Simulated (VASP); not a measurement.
# SiGe in VASP: single point with PBE+D3(BJ)

Aim: the single point of SiGe with PBE+D3(BJ).

All numbers are computed with VASP 6.6.1; they aren't measurements. Logs are shortened: lines on timing, memory, paths and dates and some standing lists are left out, and cuts for length are marked.

### 1 The cell of the first run

The cell holds a slab with vacuum, 2 atoms: a = 3.901 Å, b = 3.901 Å, c = 18.485 Å, α = 90.00°, β = 90.00°, γ = 120.00°.

### 2 Single point, PBE+D3(BJ)

INCAR reads:

```
SYSTEM = SiGe
  PREC = Accurate
  ENCUT = 410
  EDIFF = 1E-6
  ISMEAR = 0
  SIGMA = 0.1
  LREAL = .False.
  LASPH = .True.
  NELM = 120
  ALGO = Normal
  ISIF = 2
  LWAVE = .False.
  LCHARG = .False.
  LDIPOL = .True.
  IDIPOL = 3
  DIPOL = 0.5 0.5 0.459
  GGA = PE
  IVDW = 12
  NBANDS = 16
  GGA_COMPAT = .False.
  NELMDL = -8
```

KPOINTS reads:

```
Automatic mesh
0
Gamma
  9 9 1
  0 0 0
```

POSCAR reads:

```
SiGe
1.0
    3.9009294053      0.0000000000      0.0000000000
   -1.9504647027      3.3783039634      0.0000000000
    0.0000000000      0.0000000000     18.4848146972
Si Ge
1 1
Direct
    0.6666666667      0.3333333333      0.4752449425
    0.3333333333      0.6666666667      0.4434345170
```

Potentials or basis: VASP PAW PBE potentials, release 64 (Si, Ge_d).

Started as:

```
cat potpaw_PBE.64/Si/POTCAR potpaw_PBE.64/Ge_d/POTCAR > POTCAR
mpirun -np 1 vasp_std > vasp.out
```

OUTCAR:

```text
SYSTEM = SiGe
   PREC = Accurate
   ENCUT = 410
   EDIFF = 1E-6
   ISMEAR = 0
   LREAL = .False.
   LASPH = .True.
   NELM = 120
   ISIF = 2
   GGA = PE
   IVDW = 12
   NELMDL = -8
 IVDW          = 12

 ion  position               nearest neighbor table
   1  0.667  0.333  0.475-   2 2.33   2 2.33   2 2.33
   2  0.333  0.667  0.443-   1 2.33   1 2.33   1 2.33

  LATTYP: Found a hexagonal cell.
 ALAT       =     3.9009294053
 C/A-ratio  =     4.7385668328

  Lattice vectors:

 A1 = (   3.9009294053,   0.0000000000,   0.0000000000)
 A2 = (  -1.9504647027,   3.3783039634,   0.0000000000)
 A3 = (   0.0000000000,   0.0000000000,  18.4848146972)

Analysis of symmetry for initial positions (statically):
=====================================================================
 Subroutine PRICEL returns:
 Original cell was already a primitive cell.

 Routine SETGRP: Setting up the symmetry group for a
 hexagonal supercell.

 Subroutine GETGRP returns: Found  6 space group operations
 (whereof  6 operations were pure point group operations)
 out of a pool of 24 trial point group operations.

The static configuration has the point symmetry C_3v.

Analysis of symmetry for dynamics (positions and initial velocities):
=====================================================================
 Subroutine PRICEL returns:
 Original cell was already a primitive cell.

 Routine SETGRP: Setting up the symmetry group for a
 hexagonal supercell.

 Subroutine GETGRP returns: Found  6 space group operations
 (whereof  6 operations were pure point group operations)
 out of a pool of 24 trial point group operations.

The dynamic configuration has the point symmetry C_3v.

 Subroutine INISYM returns: Found  6 space group operations
 (whereof  6 operations are pure point group operations),
 and found     1 'primitive' translations

----------------------------------------------------------------------------------------

                                     Primitive cell

  volume of cell :     243.6026

  direct lattice vectors                    reciprocal lattice vectors
     3.900929405  0.000000000  0.000000000     0.256349166  0.148003260  0.000000000
    -1.950464703  3.378303963  0.000000000     0.000000000  0.296006520  0.000000000
     0.000000000  0.000000000 18.484814697     0.000000000  0.000000000  0.054098460

  length of vectors
     3.900929405  3.900929405 18.484814697     0.296006520  0.296006520  0.054098460

  position of ions in fractional coordinates (direct lattice)
     0.666666667  0.333333333  0.475244942
     0.333333333  0.666666667  0.443434517

  ion indices of the primitive-cell ions
   primitive index   ion index
                 1           1
                 2           2

----------------------------------------------------------------------------------------

 KPOINTS: Automatic mesh

Automatic generation of k-mesh.
 Grid dimensions read from file:
 generate k-points for:    9    9    1

 Generating k-lattice:

  Cartesian coordinates                     Fractional coordinates (reciprocal lattice)
     0.028483241  0.016444807  0.000000000     0.111111111  0.000000000  0.000000000
     0.000000000  0.032889613  0.000000000     0.000000000  0.111111111  0.000000000
     0.000000000  0.000000000  0.054098460     0.000000000  0.000000000  1.000000000

  Length of vectors
     0.032889613  0.032889613  0.054098460

  Shift w.r.t. Gamma in fractional coordinates (k-lattice)
     0.000000000  0.000000000  0.000000000

 Subroutine IBZKPT returns following result:
 ===========================================

 Found     12 irreducible k-points:

 Following reciprocal coordinates:
            Coordinates               Weight
  0.000000  0.000000  0.000000      1.000000
  0.111111  0.000000  0.000000      6.000000
  0.222222  0.000000  0.000000      6.000000
  0.333333  0.000000  0.000000      6.000000
  0.444444  0.000000  0.000000      6.000000
  0.111111  0.111111  0.000000      6.000000
  0.222222  0.111111  0.000000     12.000000
  0.333333  0.111111  0.000000     12.000000
  0.444444  0.111111  0.000000      6.000000
  0.222222  0.222222  0.000000      6.000000
  0.333333  0.222222  0.000000     12.000000
  0.333333  0.333333  0.000000      2.000000
   k-points           NKPTS =     12   k-points in BZ     NKDIM =     12   number of bands    NBANDS=     16
   number of dos      NEDOS =    301   number of ions     NIONS =      2
   total plane-waves  NPLWV =  98784
   dimension x,y,z NGX =    28 NGY =   28 NGZ =  126
   dimension x,y,z NGXF=    56 NGYF=   56 NGZF=  252
   ions per type =               1   1
   NGX,Y,Z   is equivalent  to a cutoff of  11.93, 11.93, 11.33 a.u.
   NGXF,Y,Z  is equivalent  to a cutoff of  23.87, 23.87, 22.66 a.u.
 SYSTEM =  SiGe
   PREC   = accura    normal or accurate (medium, high low for compatibility)
   ISTART =      0    job   : 0-new  1-cont  2-samecut
   ICHARG =      2    charge: 1-file 2-atom 10-const
   ISPIN  =      1    spin polarized calculation?
   LNONCOLLINEAR =      F non collinear calculations
   LSORBIT =      F    spin-orbit coupling
   LASPH  =      T    aspherical Exc in radial PAW
   ENCUT  =  410.0 eV  30.13 Ry    5.49 a.u.   6.44  6.44 30.52*2*pi/ulx,y,z
   NELM   =    120;   NELMIN=  2; NELMDL= -8     # of ELM steps
   EDIFF  = 0.1E-05   stopping-criterion for ELM
   LREAL  =      F    real-space projection
   EDIFFG = 0.1E-04   stopping-criterion for IOM
   NSW    =      0    number of steps for IOM
   IBRION =     -1    ionic relax: 0-MD 1-quasi-New 2-CG
   NFREE  =      0    steps in history (QN), initial steepest desc. (CG)
   ISIF   =      2    stress and relaxation
   ISYM   =      2    0-nonsym 1-usesym 2-fastsym
   POTIM  = 0.5000    time-step for ionic-motion
   TEBEG  =    0.0;   TEEND  =   0.0 temperature during run
   PSTRESS=    0.0 pullay stress
   NELECT =      18.0000    total number of electrons
   NUPDOWN=      -1.0000    fix difference up-down
   EMIN   =  10.00;   EMAX   =-10.00  energy-range for DOS
   EFERMI =   0.00;   METHOD = LEGACY
   ISMEAR =     0;   SIGMA  =   0.10  broadening in eV -4-tet -1-fermi 0-gaus
   EFERMI_NEDOS =   21; number of points for ismear=-14 and -15
   IALGO  =     38    algorithm
   IMIX   =      4    mixing-type and parameters
     AMIX     =   0.40;   BMIX     =  1.00
     AMIX_MAG =   1.60;   BMIX_MAG =  1.00
  volume/ion in A,a.u.               =     121.80       821.96
  Fermi-wavevector in a.u.,A,eV,Ry     =   0.686971  1.298187  6.420985  0.471929
  Thomas-Fermi vector in A             =   1.767352
   LORBIT       =      0    0 simple, 1 ext, 2 COOP (PROOUT), +10 PAW based schemes
   GGA     = PE    functional components
   LHFCALC =     F    Hartree Fock is set to
   AEXX    =    0.0000 exact exchange contribution
   IVDW    =    12    specifies the selected vdW correction
   LEPSILON=     F    determine dielectric tensor
   LRPA    =     F    only Hartree local field effects (RPA)
 non-spin polarized calculation
 Gauss-broadening in eV      SIGMA  =   0.10
  energy-cutoff  :      410.00
  volume of cell :      243.60
 maximum number of plane-waves:      4639
 NGX is ok and might be reduce to    28
   NGX = 13   NGY = 13   NGZ = 61

 dipolmoment           0.000000      0.000000     -0.000003 electrons x Angstroem

 number of electron      17.9999997 magnetization

 dipolmoment           0.000000      0.000000      0.007110 electrons x Angstroem

 Free energy of the ion-electron system (eV)
  ---------------------------------------------------
  ext. energy  EPLUGINS =         0.00000000
  ---------------------------------------------------
  free energy    TOTEN  =        -8.75823587 eV

  energy without entropy =       -8.75545345  energy(sigma->0) =       -8.75684466

 E-fermi :  -2.7998     XC(G=0):  -2.4253

 val. band max:       -2.8034528672   @ k =   0.3333   0.3333   0.0000
 cond. band min:      -2.7961576267   @ k =   0.3333   0.3333   0.0000
 fundamental gap:      0.0072952405
 Fermi energy:        -2.7998052469

 k-point     1 :       0.0000    0.0000    0.0000
  band No.  band energies     occupation
      1     -27.1841      2.00000
      2     -27.1521      2.00000
      3     -27.1521      2.00000
      4     -27.1079      2.00000
      5     -27.1079      2.00000
      6     -14.1586      2.00000
[... 8 lines left out ...]
     15       1.7677      0.00000
     16       2.7713      0.00000

 k-point     2 :       0.1111    0.0000    0.0000
  band No.  band energies     occupation
      1     -27.1833      2.00000
      2     -27.1526      2.00000
      3     -27.1520      2.00000
      4     -27.1081      2.00000
      5     -27.1068      2.00000
      6     -14.0162      2.00000
[... 8 lines left out ...]
     15       1.8976      0.00000
     16       2.7424      0.00000

 k-point     3 :       0.2222    0.0000    0.0000
  band No.  band energies     occupation
      1     -27.1813      2.00000
      2     -27.1539      2.00000
      3     -27.1520      2.00000
      4     -27.1084      2.00000
      5     -27.1039      2.00000
      6     -13.5954      2.00000
[... 8 lines left out ...]
     15       2.5483      0.00000
     16       2.8635      0.00000

 k-point     4 :       0.3333    0.0000    0.0000
  band No.  band energies     occupation
      1     -27.1791      2.00000
      2     -27.1552      2.00000
      3     -27.1521      2.00000
      4     -27.1087      2.00000
      5     -27.1005      2.00000
      6     -12.9285      2.00000
[... 8 lines left out ...]
     15       3.7771      0.00000
     16       4.3747      0.00000

 k-point     5 :       0.4444    0.0000    0.0000
  band No.  band energies     occupation
      1     -27.1777      2.00000
      2     -27.1562      2.00000
      3     -27.1521      2.00000
      4     -27.1089      2.00000
      5     -27.0982      2.00000
      6     -12.1815      2.00000
[... 8 lines left out ...]
     15       4.1715      0.00000
     16       4.4660      0.00000

 k-point     6 :       0.1111    0.1111    0.0000
  band No.  band energies     occupation
      1     -27.1820      2.00000
      2     -27.1534      2.00000
      3     -27.1521      2.00000
      4     -27.1082      2.00000
      5     -27.1049      2.00000
      6     -13.7342      2.00000
[... 8 lines left out ...]
     15       2.6097      0.00000
     16       2.7579      0.00000

 k-point     7 :       0.2222    0.1111    0.0000
  band No.  band energies     occupation
      1     -27.1798      2.00000
      2     -27.1547      2.00000
      3     -27.1522      2.00000
      4     -27.1083      2.00000
      5     -27.1020      2.00000
      6     -13.1858      2.00000
[... 8 lines left out ...]
     15       3.0420      0.00000
     16       3.6079      0.00000

 k-point     8 :       0.3333    0.1111    0.0000
  band No.  band energies     occupation
      1     -27.1779      2.00000
      2     -27.1558      2.00000
      3     -27.1524      2.00000
      4     -27.1082      2.00000
      5     -27.0995      2.00000
      6     -12.4377      2.00000
[... 8 lines left out ...]
     15       3.9599      0.00000
     16       4.3760      0.00000

 k-point     9 :       0.4444    0.1111    0.0000
  band No.  band energies     occupation
      1     -27.1772      2.00000
      2     -27.1562      2.00000
      3     -27.1524      2.00000
      4     -27.1082      2.00000
      5     -27.0986      2.00000
      6     -11.9093      2.00000
[... 8 lines left out ...]
     15       4.8335      0.00000
     16       4.9684      0.00000

 k-point    10 :       0.2222    0.2222    0.0000
  band No.  band energies     occupation
      1     -27.1779      2.00000
      2     -27.1554      2.00000
      3     -27.1526      2.00000
      4     -27.1074      2.00000
      5     -27.1006      2.00000
      6     -12.5362      2.00000
[... 8 lines left out ...]
     15       3.5625      0.00000
     16       3.8253      0.00000

 k-point    11 :       0.3333    0.2222    0.0000
  band No.  band energies     occupation
      1     -27.1767      2.00000
      2     -27.1559      2.00000
      3     -27.1530      2.00000
      4     -27.1065      2.00000
      5     -27.1001      2.00000
      6     -11.7890      2.00000
[... 8 lines left out ...]
     15       4.5735      0.00000
     16       4.6890      0.00000

 k-point    12 :       0.3333    0.3333    0.0000
  band No.  band energies     occupation
      1     -27.1762      2.00000
      2     -27.1558      2.00000
      3     -27.1534      2.00000
      4     -27.1051      2.00000
      5     -27.1011      2.00000
      6     -11.3247      2.00000
[... 8 lines left out ...]
     15       4.1822      0.00000
     16       4.4497      0.00000

------------------------ aborting loop because EDIFF is reached ----------------------------------------

 vacuum level on the upper side and lower side of the slab       (xc-potential included)        -0.076        -0.167

 Edisp (eV)   -0.34863

 E8    (eV) :    -0.1606

  FORCE on cell =-STRESS in cart. coord.  units (eV):
  Direction    XX          YY          ZZ          XY          YZ          ZX
  --------------------------------------------------------------------------------------
  -------------------------------------------------------------------------------------
  Total       0.29305     0.29305    -0.04580    -0.00000     0.00000     0.00000
  in kB       1.92741     1.92741    -0.30123    -0.00000     0.00000     0.00000
  external pressure =        1.18 kB  Pullay stress =        0.00 kB

 VOLUME and BASIS-vectors are now :
 -----------------------------------------------------------------------------
  energy-cutoff  :      410.00
  volume of cell :      243.60
      direct lattice vectors                 reciprocal lattice vectors
     3.900929405  0.000000000  0.000000000     0.256349166  0.148003260  0.000000000
    -1.950464703  3.378303963  0.000000000     0.000000000  0.296006520  0.000000000
     0.000000000  0.000000000 18.484814697     0.000000000  0.000000000  0.054098460

 POSITION                                       TOTAL-FORCE (eV/Angst)
 -----------------------------------------------------------------------------------
      1.95046      1.12610      8.78481         0.000000     -0.000000      0.024488
     -0.00000      2.25220      8.19680        -0.000000      0.000000     -0.024488
 -----------------------------------------------------------------------------------
    total drift:                                0.000003     -0.000002     -0.000504

  FREE ENERGIE OF THE ION-ELECTRON SYSTEM (eV)
  ---------------------------------------------------
  free  energy   TOTEN  =        -9.1068676670 eV

  energy  without entropy=       -9.1040852501  energy(sigma->0) =       -9.10547646

 vacuum level on the upper side and lower side of the slab         1.686         1.595
```

Wall time 71 s (1 thread of Intel Xeon (Emerald Rapids), shared host); peak memory 0.31 GiB.

What came out:

```
Free energy                : -9.1069 eV
Largest force              : 0.024 eV/Å
Band gap on the k mesh     : 0.01 eV
Dispersion energy per atom : -0.174 eV
```

Forces on the atoms (eV/Å):
```
Si   0.000  0.000  0.024
Ge   0.000  0.000 -0.024
```

Caveat: semilocal functionals underestimate gaps, and a narrow one can read as zero.
